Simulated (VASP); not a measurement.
# CmGe2 (P6/mmm) in VASP: single point with PBEsol

Aim: the single point of CmGe2 with PBEsol.

Everything below comes from runs of VASP 6.6.1. Logs are shortened: lines on timing, memory, paths and dates and some standing lists are left out, and cuts for length are marked.

### 1 The cell of the first run

It takes space group P6/mmm (No. 191, hexagonal). The conventional cell has a = 4.342 Å, b = 4.342 Å, c = 3.871 Å, α = 90.00°, β = 90.00°, γ = 120.00°. Cm (site symmetry 6/mmm) has 12 Ge at 3.17 Å and 8 Cm at 3.87 to 4.34 Å within 4.4 Å. Within 3.3 Å of Ge (site symmetry -6m2) lie 3 Ge at 2.51 Å and 6 Cm at 3.17 Å.

### 2 Single point, PBEsol, collinear spin (21.07 Å³/atom)

INCAR reads:

```
ALGO = Normal
EDIFF = 1E-6
ENCUT = 520
GGA = PS
ISIF = 2
ISMEAR = 0
ISPIN = 2
LASPH = T
LCHARG = F
LMAXMIX = 6
LORBIT = 11
LREAL = F
LWAVE = F
MAGMOM = 7.28 0 0
NBANDS = 34
NELM = 150
PREC = Accurate
SIGMA = 0.05
```

KPOINTS reads:

```
k-points
0
Gamma
  8 8 8
```

POSCAR reads:

```
CmGe2
1.0
    4.3420362156      0.0000000000      0.0000000000
   -2.1710181078      3.7603136668      0.0000000000
    0.0000000000      0.0000000000      3.8707761476
Cm Ge
1 2
Direct
    0.0000000000      0.0000000000      0.0000000000
    0.3333333333      0.6666666667      0.5000000000
    0.6666666667      0.3333333333      0.5000000000
```

Potentials or basis: VASP PAW PBE potentials, release 64 (Cm, Ge_d).

Command:

```console
> cat potpaw_PBE.64/Cm/POTCAR potpaw_PBE.64/Ge_d/POTCAR > POTCAR
> mpirun -np 1 vasp_std > vasp.out
```

OUTCAR:

```text
EDIFF = 1E-6
   ENCUT = 520
   GGA = PS
   ISIF = 2
   ISMEAR = 0
   ISPIN = 2
   LASPH = T
   LORBIT = 11
   LREAL = F
   NELM = 150
   PREC = Accurate

 ion  position               nearest neighbor table
   1  0.000  0.000  0.000-   2 3.17   3 3.17   2 3.17   3 3.17   2 3.17   2 3.17   3 3.17   3 3.17
                             3 3.17   3 3.17   2 3.17   2 3.17
   2  0.333  0.667  0.500-   3 2.51   3 2.51   3 2.51   1 3.17   1 3.17   1 3.17   1 3.17   1 3.17
                             1 3.17
   3  0.667  0.333  0.500-   2 2.51   2 2.51   2 2.51   1 3.17   1 3.17   1 3.17   1 3.17   1 3.17
                             1 3.17

  LATTYP: Found a hexagonal cell.
 ALAT       =     4.3420362156
 C/A-ratio  =     0.8914656524

  Lattice vectors:

 A1 = (   4.3420362156,   0.0000000000,   0.0000000000)
 A2 = (  -2.1710181078,   3.7603136668,   0.0000000000)
 A3 = (   0.0000000000,   0.0000000000,   3.8707761476)

Analysis of symmetry for initial positions (statically):
=====================================================================
 Subroutine PRICEL returns:
 Original cell was already a primitive cell.

 Routine SETGRP: Setting up the symmetry group for a
 hexagonal supercell.

 Subroutine GETGRP returns: Found 24 space group operations
 (whereof 24 operations were pure point group operations)
 out of a pool of 24 trial point group operations.

The static configuration has the point symmetry D_6h.

Analysis of symmetry for dynamics (positions and initial velocities):
=====================================================================
 Subroutine PRICEL returns:
 Original cell was already a primitive cell.

 Routine SETGRP: Setting up the symmetry group for a
 hexagonal supercell.

 Subroutine GETGRP returns: Found 24 space group operations
 (whereof 24 operations were pure point group operations)
 out of a pool of 24 trial point group operations.

The dynamic configuration has the point symmetry D_6h.

Analysis of structural, dynamic, and magnetic symmetry:
=====================================================================
 Subroutine PRICEL returns:
 Original cell was already a primitive cell.

 Routine SETGRP: Setting up the symmetry group for a
 hexagonal supercell.

 Subroutine GETGRP returns: Found 24 space group operations
 (whereof 24 operations were pure point group operations)
 out of a pool of 24 trial point group operations.

The overall configuration has the point symmetry D_6h.

 Subroutine INISYM returns: Found 24 space group operations
 (whereof 24 operations are pure point group operations),
 and found     1 'primitive' translations

----------------------------------------------------------------------------------------

                                     Primitive cell

  volume of cell :      63.1998

  direct lattice vectors                    reciprocal lattice vectors
     4.342036216  0.000000000  0.000000000     0.230306693  0.132967631  0.000000000
    -2.171018108  3.760313667  0.000000000     0.000000000  0.265935262  0.000000000
     0.000000000  0.000000000  3.870776148     0.000000000  0.000000000  0.258346120

  length of vectors
     4.342036216  4.342036216  3.870776148     0.265935262  0.265935262  0.258346120

  position of ions in fractional coordinates (direct lattice)
     0.000000000  0.000000000  0.000000000
     0.333333333  0.666666667  0.500000000
     0.666666667  0.333333333  0.500000000

  ion indices of the primitive-cell ions
   primitive index   ion index
                 1           1
                 2           2
                 3           3

----------------------------------------------------------------------------------------

 KPOINTS: k-points

Automatic generation of k-mesh.
 Grid dimensions read from file:
 generate k-points for:    8    8    8

 Generating k-lattice:

  Cartesian coordinates                     Fractional coordinates (reciprocal lattice)
     0.028788337  0.016620954  0.000000000     0.125000000  0.000000000  0.000000000
     0.000000000  0.033241908  0.000000000     0.000000000  0.125000000  0.000000000
     0.000000000  0.000000000  0.032293265     0.000000000  0.000000000  0.125000000

  Length of vectors
     0.033241908  0.033241908  0.032293265

  Shift w.r.t. Gamma in fractional coordinates (k-lattice)
     0.000000000  0.000000000  0.000000000

 Subroutine IBZKPT returns following result:
 ===========================================

 Found     50 irreducible k-points:

 Following reciprocal coordinates:
            Coordinates               Weight
  0.000000  0.000000  0.000000      1.000000
  0.125000  0.000000  0.000000      6.000000
  0.250000  0.000000  0.000000      6.000000
  0.375000  0.000000  0.000000      6.000000
  0.500000  0.000000  0.000000      3.000000
  0.125000  0.125000  0.000000      6.000000
[... 16 lines left out ...]
  0.250000  0.000000  0.250000     12.000000
  0.375000  0.000000  0.250000     12.000000
 [... further k-points ...]
   k-points           NKPTS =     50   k-points in BZ     NKDIM =     50   number of bands    NBANDS=     34
   number of dos      NEDOS =    301   number of ions     NIONS =      3
   total plane-waves  NPLWV =  30720
   dimension x,y,z NGX =    32 NGY =   32 NGZ =   30
   dimension x,y,z NGXF=    64 NGYF=   64 NGZF=   60
   ions per type =               1   2
   NGX,Y,Z   is equivalent  to a cutoff of  12.25, 12.25, 12.88 a.u.
   NGXF,Y,Z  is equivalent  to a cutoff of  24.50, 24.50, 25.77 a.u.
 SYSTEM =  unknown system
   PREC   = accura    normal or accurate (medium, high low for compatibility)
   ISTART =      0    job   : 0-new  1-cont  2-samecut
   ICHARG =      2    charge: 1-file 2-atom 10-const
   ISPIN  =      2    spin polarized calculation?
   LNONCOLLINEAR =      F non collinear calculations
   LSORBIT =      F    spin-orbit coupling
   LASPH  =      T    aspherical Exc in radial PAW
   ENCUT  =  520.0 eV  38.22 Ry    6.18 a.u.   8.07  8.07  7.20*2*pi/ulx,y,z
   NELM   =    150;   NELMIN=  2; NELMDL= -5     # of ELM steps
   EDIFF  = 0.1E-05   stopping-criterion for ELM
   LREAL  =      F    real-space projection
   EDIFFG = 0.1E-04   stopping-criterion for IOM
   NSW    =      0    number of steps for IOM
   IBRION =     -1    ionic relax: 0-MD 1-quasi-New 2-CG
   NFREE  =      0    steps in history (QN), initial steepest desc. (CG)
   ISIF   =      2    stress and relaxation
   ISYM   =      2    0-nonsym 1-usesym 2-fastsym
   POTIM  = 0.5000    time-step for ionic-motion
   TEBEG  =    0.0;   TEEND  =   0.0 temperature during run
   PSTRESS=    0.0 pullay stress
   NELECT =      46.0000    total number of electrons
   NUPDOWN=      -1.0000    fix difference up-down
   EMIN   =  10.00;   EMAX   =-10.00  energy-range for DOS
[... 5 lines left out ...]
     AMIX     =   0.40;   BMIX     =  1.00
     AMIX_MAG =   1.60;   BMIX_MAG =  1.00
  volume/ion in A,a.u.               =      21.07       142.16
  Fermi-wavevector in a.u.,A,eV,Ry     =   1.472614  2.782837 29.505484  2.168592
  Thomas-Fermi vector in A             =   2.587607
   LORBIT       =     11    0 simple, 1 ext, 2 COOP (PROOUT), +10 PAW based schemes
   GGA     = PS    functional components
   LHFCALC =     F    Hartree Fock is set to
   AEXX    =    0.0000 exact exchange contribution
   IVDW    =     0    specifies the selected vdW correction
   LEPSILON=     F    determine dielectric tensor
   LRPA    =     F    only Hartree local field effects (RPA)
 spin polarized calculation
 Gauss-broadening in eV      SIGMA  =   0.05
  energy-cutoff  :      520.00
  volume of cell :       63.20
 maximum number of plane-waves:      1718
   NGX = 17   NGY = 17   NGZ = 15

 number of electron      46.0000030 magnetization       6.8444686

 Free energy of the ion-electron system (eV)
  ---------------------------------------------------
  ext. energy  EPLUGINS =         0.00000000
  ---------------------------------------------------
  free energy    TOTEN  =       -29.38087771 eV

  energy without entropy =      -29.37726160  energy(sigma->0) =      -29.37906965

 E-fermi :   8.7071     XC(G=0): -11.6256

 val. band max:        8.7007981617   @ k =   0.1250   0.1250   0.2500
 cond. band min:       8.7133811136   @ k =   0.3750   0.2500   0.0000
 fundamental gap:      0.0125829519
 Fermi energy:         8.7071292530

 spin component 1

 k-point     1 :       0.0000    0.0000    0.0000
  band No.  band energies     occupation
      1     -43.2764      1.00000
      2     -15.8194      1.00000
      3     -15.8194      1.00000
      4     -15.7665      1.00000
      5     -15.7409      1.00000
      6     -15.7409      1.00000
[... 26 lines left out ...]
     33      13.3490      0.00000
     34      13.3490      0.00000
[... 820 lines left out ...]
      4     -15.7724      1.00000
      5     -15.7586      1.00000
      6     -15.7301      1.00000
[... 26 lines left out ...]
     33      15.3023      0.00000
     34      15.5746      0.00000

 [... further k-points ...]

 spin component 2

 k-point     1 :       0.0000    0.0000    0.0000
  band No.  band energies     occupation
      1     -39.6903      1.00000
      2     -15.8243      1.00000
      3     -15.8243      1.00000
      4     -15.7753      1.00000
      5     -15.7471      1.00000
      6     -15.7471      1.00000
[... 26 lines left out ...]
     33      14.0505      0.00000
     34      14.2765      0.00000
[... 820 lines left out ...]
      4     -15.7796      1.00000
      5     -15.7612      1.00000
      6     -15.7330      1.00000
[... 26 lines left out ...]
     33      15.7269      0.00000
     34      16.2095      0.00000

 [... further k-points ...]

------------------------ aborting loop because EDIFF is reached ----------------------------------------

  FORCE on cell =-STRESS in cart. coord.  units (eV):
  Direction    XX          YY          ZZ          XY          YZ          ZX
  --------------------------------------------------------------------------------------
  -------------------------------------------------------------------------------------
  Total       -0.0183027     -0.0183027     -0.1665079      0.0000000      0.0000000      0.0000000
  in kB       -0.4639924     -0.4639924     -4.2211412      0.0000000      0.0000000      0.0000000
  external PRESSURE =      -1.7163753 kB  Pullay stress =       0.0000000 kB

 VOLUME and BASIS-vectors are now :
 -----------------------------------------------------------------------------
  energy-cutoff  :      520.00
  volume of cell :       63.20
      direct lattice vectors                 reciprocal lattice vectors
     4.342036216  0.000000000  0.000000000     0.230306693  0.132967631  0.000000000
    -2.171018108  3.760313667  0.000000000     0.000000000  0.265935262  0.000000000
     0.000000000  0.000000000  3.870776148     0.000000000  0.000000000  0.258346120

 POSITION                                       TOTAL-FORCE (eV/Angst)
 -----------------------------------------------------------------------------------
      0.00000      0.00000      0.00000        -0.000000      0.000000      0.000000
     -0.00000      2.50688      1.93539         0.000000     -0.000000      0.000000
      2.17102      1.25344      1.93539        -0.000000      0.000000      0.000000
 -----------------------------------------------------------------------------------
    total drift:                                0.000000      0.000000     -0.000000

  FREE ENERGIE OF THE ION-ELECTRON SYSTEM (eV)
  ---------------------------------------------------
  free  energy   TOTEN  =       -29.3808777089 eV

  energy  without entropy=      -29.3772615992  energy(sigma->0) =      -29.37906965

 total charge

# of ion       s       p       d       f       tot
--------------------------------------------------
    1        2.150   6.201   0.785   7.020  16.155
    2        1.169   1.205  10.041   0.000  12.415
    3        1.169   1.205  10.041   0.000  12.415
--------------------------------------------------
tot          4.489   8.610  20.866   7.020  40.985

 magnetization (x)

# of ion       s       p       d       f       tot
--------------------------------------------------
    1        0.018  -0.105   0.154   6.569   6.635
    2       -0.003  -0.033   0.004   0.000  -0.031
    3       -0.003  -0.033   0.004   0.000  -0.031
--------------------------------------------------
tot          0.012  -0.171   0.163   6.569   6.573
```

Run time: 6.8 min. Hardware: 1 thread of Intel Xeon Platinum 8488C (Sapphire Rapids), shared host; peak memory 0.34 GiB.

What came out:

```
Free energy                                           : -29.3809 eV
Pressure                                              : -0.2 GPa
Net moment                                            : 6.84 μB per cell
Site moments                                          : Cm +6.63; Ge -0.03 μB
Valence electrons inside the program's atomic spheres : Cm 16.16; Ge 12.41
```

Levels at points of the mesh, in eV from the Fermi level:
Spin up:
```tsv
k point	band 22	band 23	band 24	band 25	band 26	band 27	band 28	band 29	band 30	band 31
(0.00, 0.00, 0.00)	-2.68	-2.68	-2.58	-1.91	-1.07	-0.36	2.27	2.27	2.77	3.00
(0.50, 0.00, 0.00)	-2.62	-2.62	-2.56	-2.05	-1.55	2.03	2.41	2.43	2.47	3.43
(0.00, 0.00, 0.50)	-2.57	-2.57	-2.50	-1.11	-1.11	-1.02	-1.02	0.77	0.77	2.55
(0.50, 0.00, 0.50)	-2.70	-2.61	-2.61	-2.57	-2.23	0.22	2.86	3.62	4.53	5.05
```
Spin down:
```csv
k point,band 17,band 18,band 19,band 20,band 21,band 22,band 23,band 24
"(0.00, 0.00, 0.00)",-3.16,-3.16,-1.20,-0.38,0.33,0.33,0.93,0.93
"(0.50, 0.00, 0.00)",-3.40,-2.56,-1.24,0.25,0.67,0.86,1.04,1.06
"(0.00, 0.00, 0.50)",-2.54,-2.37,-2.37,-0.60,-0.60,0.06,0.81,1.20
"(0.50, 0.00, 0.50)",-4.15,-2.99,-2.30,-0.12,0.85,0.91,0.92,1.11
```

Caveat: the magnetic or orbital state may not be the lowest; the PAW data sets were made with another functional, which shifts forces and pressure a little; spin-orbit coupling is left out, which moves the levels of the heavy elements.
